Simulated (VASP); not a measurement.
# MoH3 (Cmmm) in VASP: a series of runs

Runs on MoH3. Level: PBE. Tasks: relaxation of cell and atoms, single point.

Program: VASP 6.6.1. These are calculated values, not measurements. Logs are shortened: lines on timing, memory, paths and dates and some standing lists are left out, and cuts for length are marked.

**1. The cell of the first run**

The structure is orthorhombic, space group Cmmm (No. 65). The conventional cell has a = 2.985 Å, b = 6.229 Å, c = 2.818 Å, α = 90.00°, β = 90.00°, γ = 90.00°. H (site symmetry m2m) has 4 H at 1.67 to 1.84 Å and 3 Mo at 1.90 to 1.93 Å within 2.2 Å. H (site symmetry mmm) has 4 H at 1.84 Å and 4 Mo at 2.05 Å within 2.4 Å. Within 2.5 Å of Mo (site symmetry mmm) lie 10 H at 1.90 to 2.05 Å.

The cell was generated, and may not be a known phase.

**2. Relaxation of cell and atoms, PBE**

INCAR reads:

```
PREC = Accurate ; ENCUT = 600
EDIFF = 1E-6 ; ISMEAR = 0
SIGMA = 0.1 ; LREAL = F
LASPH = T ; NELM = 60
ALGO = Normal ; ISIF = 3
LWAVE = F ; LCHARG = F
GGA = PE ; IBRION = 2
NSW = 100 ; EDIFFG = -0.01
```

KPOINTS reads:

```
Automatic mesh
0
Gamma
  14 14 12
```

POSCAR reads:

```
MoH3
1.0
    1.4925014397     -3.1143582128      0.0000000000
    1.4925014397      3.1143582128      0.0000000000
    0.0000000000      0.0000000000      2.8179391518
H Mo
3 1
Direct
    0.3105004878      0.6894995122      0.0000000000
    0.6894995122      0.3105004878      0.0000000000
    0.5000000000      0.5000000000      0.5000000000
    0.0000000000      0.0000000000      0.0000000000
```

Potentials or basis: VASP PAW PBE potentials, release 64 (H, Mo_sv).

Command:

```bash
> cat potpaw_PBE.64/H/POTCAR potpaw_PBE.64/Mo_sv/POTCAR > POTCAR
> mpirun -np 1 vasp_std > vasp.out
```

OUTCAR:

```text
PREC = Accurate
   ENCUT = 600
   EDIFF = 1E-6
   ISMEAR = 0
   LREAL = F
   LASPH = T
   NELM = 60
   ISIF = 3
   GGA = PE
   IBRION = 2
   NSW = 100
   EDIFFG = -0.01

 ion  position               nearest neighbor table
   1  0.311  0.689  0.000-   4 1.90   4 1.90   4 1.93
   2  0.689  0.311  0.000-   4 1.90   4 1.90   4 1.93
   3  0.500  0.500  0.500-   4 2.05   4 2.05   4 2.05   4 2.05
   4  0.000  0.000  0.000-   2 1.90   1 1.90   2 1.90   1 1.90   1 1.93   2 1.93   3 2.05   3 2.05
                             3 2.05   3 2.05

  LATTYP: Found a base centered orthorhombic cell.
 ALAT       =     2.9850028794
 B/A-ratio  =     2.0866701565
 C/A-ratio  =     0.9440323060

  Lattice vectors:

 A1 = (   1.4925014397,  -3.1143582128,   0.0000000000)
 A2 = (   1.4925014397,   3.1143582128,   0.0000000000)
 A3 = (   0.0000000000,   0.0000000000,   2.8179391518)

Analysis of symmetry for initial positions (statically):
=====================================================================
 Subroutine PRICEL returns:
 Original cell was already a primitive cell.

 Routine SETGRP: Setting up the symmetry group for a
 base centered orthorhombic supercell.

 Subroutine GETGRP returns: Found  8 space group operations
 (whereof  8 operations were pure point group operations)
 out of a pool of  8 trial point group operations.

The static configuration has the point symmetry D_2h.

Analysis of symmetry for dynamics (positions and initial velocities):
=====================================================================
 Subroutine PRICEL returns:
 Original cell was already a primitive cell.

 Routine SETGRP: Setting up the symmetry group for a
 base centered orthorhombic supercell.

 Subroutine GETGRP returns: Found  8 space group operations
 (whereof  8 operations were pure point group operations)
 out of a pool of  8 trial point group operations.

The dynamic configuration has the point symmetry D_2h.

 Subroutine INISYM returns: Found  8 space group operations
 (whereof  8 operations are pure point group operations),
 and found     1 'primitive' translations

----------------------------------------------------------------------------------------

                                     Primitive cell

  volume of cell :      26.1966

  direct lattice vectors                    reciprocal lattice vectors
     1.492501440 -3.114358213  0.000000000     0.335008052 -0.160546721  0.000000000
     1.492501440  3.114358213  0.000000000     0.335008052  0.160546721  0.000000000
     0.000000000  0.000000000  2.817939152     0.000000000  0.000000000  0.354869267

  length of vectors
     3.453518152  3.453518152  2.817939152     0.371491110  0.371491110  0.354869267

  position of ions in fractional coordinates (direct lattice)
     0.310500488  0.689499512  0.000000000
     0.689499512  0.310500488  0.000000000
     0.500000000  0.500000000  0.500000000
     0.000000000  0.000000000  0.000000000

  ion indices of the primitive-cell ions
   primitive index   ion index
                 1           1
                 2           2
                 3           3
                 4           4

----------------------------------------------------------------------------------------

 KPOINTS: Automatic mesh

Automatic generation of k-mesh.
 Grid dimensions read from file:
 generate k-points for:   14   14   12

 Generating k-lattice:

  Cartesian coordinates                     Fractional coordinates (reciprocal lattice)
     0.023929147 -0.011467623  0.000000000     0.071428571  0.000000000  0.000000000
     0.023929147  0.011467623  0.000000000     0.000000000  0.071428571  0.000000000
     0.000000000  0.000000000  0.029572439     0.000000000  0.000000000  0.083333333

  Length of vectors
     0.026535079  0.026535079  0.029572439

  Shift w.r.t. Gamma in fractional coordinates (k-lattice)
     0.000000000  0.000000000  0.000000000

 Subroutine IBZKPT returns following result:
 ===========================================

 Found    399 irreducible k-points:

 Following reciprocal coordinates:
            Coordinates               Weight
  0.000000  0.000000  0.000000      1.000000
  0.071429  0.000000  0.000000      4.000000
  0.142857 -0.000000  0.000000      4.000000
  0.214286  0.000000  0.000000      4.000000
  0.285714 -0.000000  0.000000      4.000000
  0.357143 -0.000000  0.000000      4.000000
[... 16 lines left out ...]
  0.214286  0.142857  0.000000      4.000000
  0.285714  0.142857  0.000000      4.000000
 [... further k-points ...]
   k-points           NKPTS =    399   k-points in BZ     NKDIM =    399   number of bands    NBANDS=     12
   number of dos      NEDOS =    301   number of ions     NIONS =      4
   total plane-waves  NPLWV =  18816
   dimension x,y,z NGX =    28 NGY =   28 NGZ =   24
   dimension x,y,z NGXF=    56 NGYF=   56 NGZF=   48
   ions per type =               3   1
   NGX,Y,Z   is equivalent  to a cutoff of  13.48, 13.48, 14.16 a.u.
   NGXF,Y,Z  is equivalent  to a cutoff of  26.96, 26.96, 28.32 a.u.
 SYSTEM =  unknown system
   PREC   = accura    normal or accurate (medium, high low for compatibility)
   ISTART =      0    job   : 0-new  1-cont  2-samecut
   ICHARG =      2    charge: 1-file 2-atom 10-const
   ISPIN  =      1    spin polarized calculation?
   LNONCOLLINEAR =      F non collinear calculations
   LSORBIT =      F    spin-orbit coupling
   LASPH  =      T    aspherical Exc in radial PAW
   ENCUT  =  600.0 eV  44.10 Ry    6.64 a.u.   6.90  6.90  5.63*2*pi/ulx,y,z
   NELM   =     60;   NELMIN=  2; NELMDL= -5     # of ELM steps
   EDIFF  = 0.1E-05   stopping-criterion for ELM
   LREAL  =      F    real-space projection
   EDIFFG = -.1E-01   stopping-criterion for IOM
   NSW    =    100    number of steps for IOM
   IBRION =      2    ionic relax: 0-MD 1-quasi-New 2-CG
   NFREE  =      1    steps in history (QN), initial steepest desc. (CG)
   ISIF   =      3    stress and relaxation
   ISYM   =      2    0-nonsym 1-usesym 2-fastsym
   POTIM  = 0.5000    time-step for ionic-motion
   TEBEG  =    0.0;   TEEND  =   0.0 temperature during run
   PSTRESS=    0.0 pullay stress
   NELECT =      17.0000    total number of electrons
   NUPDOWN=      -1.0000    fix difference up-down
   EMIN   =  10.00;   EMAX   =-10.00  energy-range for DOS
   EFERMI =   0.00;   METHOD = LEGACY
   ISMEAR =     0;   SIGMA  =   0.10  broadening in eV -4-tet -1-fermi 0-gaus
   EFERMI_NEDOS =   21; number of points for ismear=-14 and -15
   IALGO  =     38    algorithm
   IMIX   =      4    mixing-type and parameters
     AMIX     =   0.40;   BMIX     =  1.00
     AMIX_MAG =   1.60;   BMIX_MAG =  1.00
  volume/ion in A,a.u.               =       6.55        44.20
  Fermi-wavevector in a.u.,A,eV,Ry     =   1.417347  2.678397 27.332367  2.008872
  Thomas-Fermi vector in A             =   2.538587
   LORBIT       =      0    0 simple, 1 ext, 2 COOP (PROOUT), +10 PAW based schemes
   GGA     = PE    functional components
   LHFCALC =     F    Hartree Fock is set to
   AEXX    =    0.0000 exact exchange contribution
   IVDW    =     0    specifies the selected vdW correction
   LEPSILON=     F    determine dielectric tensor
   LRPA    =     F    only Hartree local field effects (RPA)
 conjugate gradient relaxation of ions
 non-spin polarized calculation
 Gauss-broadening in eV      SIGMA  =   0.10
  energy-cutoff  :      600.00
  volume of cell :       26.20
 maximum number of plane-waves:       891
   NGX = 13   NGY = 13   NGZ = 11

--------------------------------------- Ionic step        1  -------------------------------------------

 number of electron      17.0000000 magnetization

 Free energy of the ion-electron system (eV)
  ---------------------------------------------------
  ext. energy  EPLUGINS =         0.00000000
  ---------------------------------------------------
  free energy    TOTEN  =       -19.49459809 eV

  energy without entropy =      -19.48581957  energy(sigma->0) =      -19.49020883

------------------------ aborting loop because EDIFF is reached ----------------------------------------

  FORCE on cell =-STRESS in cart. coord.  units (eV):
  Direction    XX          YY          ZZ          XY          YZ          ZX
  --------------------------------------------------------------------------------------
  -------------------------------------------------------------------------------------
  Total        0.0651430      0.0448968     -0.2881432      0.0000000      0.0000000      0.0000000
  in kB        3.9841285      2.7458784    -17.6227630      0.0000000      0.0000000      0.0000000
  external PRESSURE =      -3.6309187 kB  Pullay stress =       0.0000000 kB
[... 175 lines left out ...]
  energy  without entropy=      -19.4886640761  energy(sigma->0) =      -19.49272809

--------------------------------------- Ionic step        6  -------------------------------------------

 number of electron      17.0000001 magnetization

 Free energy of the ion-electron system (eV)
  ---------------------------------------------------
  ext. energy  EPLUGINS =         0.00000000
  ---------------------------------------------------
  free energy    TOTEN  =       -19.49682258 eV

  energy without entropy =      -19.48868168  energy(sigma->0) =      -19.49275213

 E-fermi :   8.4254     XC(G=0): -11.9689

 val. band max:        8.4220601677   @ k =   0.4286   0.1429   0.0000
 cond. band min:       8.4257899280   @ k =   0.3571   0.0714   0.0000
 fundamental gap:      0.0037297603
 Fermi energy:         8.4253751816

 k-point     1 :       0.0000    0.0000    0.0000
  band No.  band energies     occupation
      1     -52.9237      2.00000
      2     -27.0409      2.00000
      3     -26.9024      2.00000
      4     -26.4554      2.00000
      5      -3.4615      2.00000
      6       2.4397      2.00000
      7       5.0173      2.00000
      8       7.2623      2.00000
      9       8.5846      0.02432
     10      10.0786      0.00000
     11      10.3591      0.00000
     12      15.7187      0.00000
[... 331 lines left out ...]
 k-point    24 :       0.2857    0.1429    0.0000
  band No.  band energies     occupation
      1     -52.8764      2.00000
      2     -27.3954      2.00000
      3     -27.0657      2.00000
      4     -26.4148      2.00000
      5      -0.2970      2.00000
      6       1.3403      2.00000
      7       4.8642      2.00000
      8       6.3138      2.00000
      9       8.4462      0.76854
     10       9.9364      0.00000
     11      11.4965      0.00000
     12      13.2484      0.00000

 [... further k-points ...]

------------------------ aborting loop because EDIFF is reached ----------------------------------------

  FORCE on cell =-STRESS in cart. coord.  units (eV):
  Direction    XX          YY          ZZ          XY          YZ          ZX
  --------------------------------------------------------------------------------------
  -------------------------------------------------------------------------------------
  Total        0.0113006     -0.0266871     -0.0101773      0.0000000      0.0000000      0.0000000
  in kB        0.6950825     -1.6414756     -0.6259887      0.0000000      0.0000000      0.0000000
  external PRESSURE =      -0.5241272 kB  Pullay stress =       0.0000000 kB
[... 19 lines left out ...]
  FREE ENERGIE OF THE ION-ELECTRON SYSTEM (eV)
  ---------------------------------------------------
  free  energy   TOTEN  =       -19.4968225765 eV

  energy  without entropy=      -19.4886816818  energy(sigma->0) =      -19.49275213

 reached required accuracy - stopping structural energy minimisation
```

Wall time 5.3 min (1 thread of Intel Xeon Platinum 8259CL at 2.50GHz (Skylake/Cascade Lake), shared host); peak memory 0.29 GiB.

What came out:

```
Free energy                           : -19.4968 eV
Relaxed volume                        : 6.51 Å³/atom
Relaxed cell                          : a = 3.465 Å, b = 3.465 Å, c = 2.780 Å, α = 90.00°, β = 90.00°, γ = 128.68°
Space group after relaxing (to 0.1 Å) : Cmmm (No. 65)
Energy gained by relaxing             : 0.6 meV/atom
Ionic steps                           : 6
Pressure after relaxing               : -0.1 GPa
Band gap on the k mesh                : zero (an odd number of electrons rules out a gap without spin polarisation)
```

Step by step:
| step | energy change (eV) | largest force (eV/Å) | pressure (GPa) | volume (Å³) |
| --- | --- | --- | --- | --- |
| 1 | 0.0000 | 0.0164 | -0.36 | 26.20 |
| 2 | -0.0010 | 0.0146 | -0.15 | 26.14 |
| 3 | -0.0020 | 0.0119 | 0.33 | 26.02 |
| 4 | -0.0020 | 0.0114 | 0.50 | 25.99 |
| 5 | -0.0022 | 0.0059 | -0.34 | 26.08 |
| 6 | -0.0022 | 0.0007 | -0.05 | 26.05 |

Final structure:
```xyz
4
Lattice="1.5002 -3.1229 0.0000 1.5002 3.1229 0.0000 0.0000 0.0000 2.7800" Properties=species:S:1:pos:R:3 pbc="T T T"
H     1.5002    1.1874    0.0000
H     1.5002   -1.1874    2.7800
H     1.5002    0.0000    1.3900
Mo    1.5002   -3.1229    0.0000
```

Levels at points of the mesh, in eV from the Fermi level:
| k point | band 4 | band 5 | band 6 | band 7 | band 8 | band 9 | band 10 | band 11 | band 12 |
| --- | --- | --- | --- | --- | --- | --- | --- | --- | --- |
| (0.00, 0.00, 0.00) | -34.88 | -11.89 | -5.99 | -3.41 | -1.16 | 0.16 | 1.65 | 1.93 | 7.29 |
| (0.50, 0.00, 0.00) | -34.84 | -8.26 | -7.47 | -3.28 | -0.09 | -0.06 | 0.31 | 1.47 | 4.15 |
| (0.50, 0.50, 0.00) | -34.87 | -9.30 | -7.70 | -4.06 | 0.57 | 0.67 | 1.56 | 1.82 | 7.11 |
| (0.00, 0.00, 0.50) | -35.25 | -9.50 | -5.40 | -2.63 | -1.29 | -0.88 | -0.57 | 1.33 | 5.32 |
| (0.50, 0.00, 0.50) | -35.42 | -7.83 | -7.13 | -4.10 | -1.85 | 0.68 | 3.21 | 3.59 | 7.50 |
| (0.50, 0.50, 0.50) | -35.27 | -5.96 | -5.88 | -4.29 | -4.13 | -1.17 | 1.01 | 1.85 | 6.86 |

Caveat: an odd number of electrons without spin polarisation forces a metal; a magnetic or distorted state may lie lower.

[end of part 1 of 2]

The gap in the log of VASP goes by the Fermi energy; the results here count the filled bands.